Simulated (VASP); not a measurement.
Set up this calculation in VASP 6.6.1, as the native input.

* Task: single point
* Functional: PBE
* Potentials or basis: VASP PAW PBE potentials, release 64 (Al, Ca_sv, N)
* Cutoff: 520 eV
* k mesh: 1 × 1 × 1, shifted
* Occupations: gaussian, width 0.01 eV
* Spin: no spin polarisation
* Dipole correction: no
* Further INCAR settings: LREAL = Auto; ALGO = Normal; EDIFF = 1e-06; NBANDS = 86

The structure of CaAl15N15 (a cell with a defect) lies in POSCAR:

```
CaAl15N15
1.0
    6.2595139128      0.0000000578      0.0000000000
   -3.1297570064      5.4208980350      0.0000000000
    0.0000000000      0.0000000000     10.0348065929
Al Ca N
15 1 15
Direct
    0.3405208970      0.1595444164      0.2463173978
    0.3316114823      0.1689617105      0.7568856824
    0.1658608479      0.3337827937      0.9979852424
    0.3370934708      0.6678189702      0.2471711973
    0.1695407078      0.8252531507      0.4956053310
    0.3307255180      0.6697658906      0.7537681837
    0.1631247478      0.8327314370      1.0009987732
    0.8325764372      0.1631981958      0.2471283362
    0.6751243650      0.3308230631      0.4957346230
    0.8300525028      0.1692851304      0.7538707572
    0.6669927315      0.3366352017      1.0010509384
    0.8330105523      0.6670027247      0.2515671278
    0.6616360545      0.8378754863      0.4988147042
    0.8302267023      0.6706098015      0.7466661362
    0.6658513699      0.8336553599      0.9997063679
    0.1885461998      0.3104307968      0.4968460337
    0.1725629529      0.3288357867      0.1921715939
    0.3332865008      0.1664108037      0.9446934973
    0.1649787288      0.3347113747      0.7137725804
    0.3451074711      0.6924924810      0.4305210494
    0.1642238178      0.8271386900      0.1896390117
    0.3312872682      0.6722277220      0.9438726681
    0.1676484478      0.8398039852      0.6867431279
    0.8066648844      0.1542822641      0.4304435341
    0.6728233920      0.3355603622      0.1896888225
    0.8270580177      0.1679232112      0.9438999053
    0.6613396610      0.3336275531      0.6867082308
    0.8317070725      0.6684870856      0.4423937842
    0.6704298627      0.8298550722      0.1870745201
    0.8311444244      0.6685944500      0.9371403809
    0.6639095812      0.8360083589      0.6907381514
```

The input as run:

INCAR

```
PREC = Accurate ; ENCUT = 520
EDIFF = 1E-6 ; ISMEAR = 0
SIGMA = 0.01 ; LREAL = Auto
LASPH = T ; NELM = 60
ALGO = Normal ; ISIF = 2
LWAVE = F ; LCHARG = F
GGA = PE ; NBANDS = 86
```

KPOINTS

```
Automatic mesh
0
Gamma
  1 1 1
  0.25 0.25 0.25
```

Potentials or basis: VASP PAW PBE potentials, release 64 (Al, Ca_sv, N).

Command:

```bash
$ cat potpaw_PBE.64/Al/POTCAR potpaw_PBE.64/Ca_sv/POTCAR potpaw_PBE.64/N/POTCAR > POTCAR
$ mpirun -np 1 vasp_std > vasp.out
```

Results of the run:

```yaml
Pressure: 4.2 GPa
Largest_force: 0.395 eV/Å
Band_gap_on_the_k_mesh: 1.96 eV
```

Caveat: the k points lie up to 0.58 Å⁻¹ apart.

Wall time 3.5 min on 1 thread of Intel(R) Xeon(R) 6975P-C (Granite Rapids), on a shared host, peak memory 0.48 GiB.
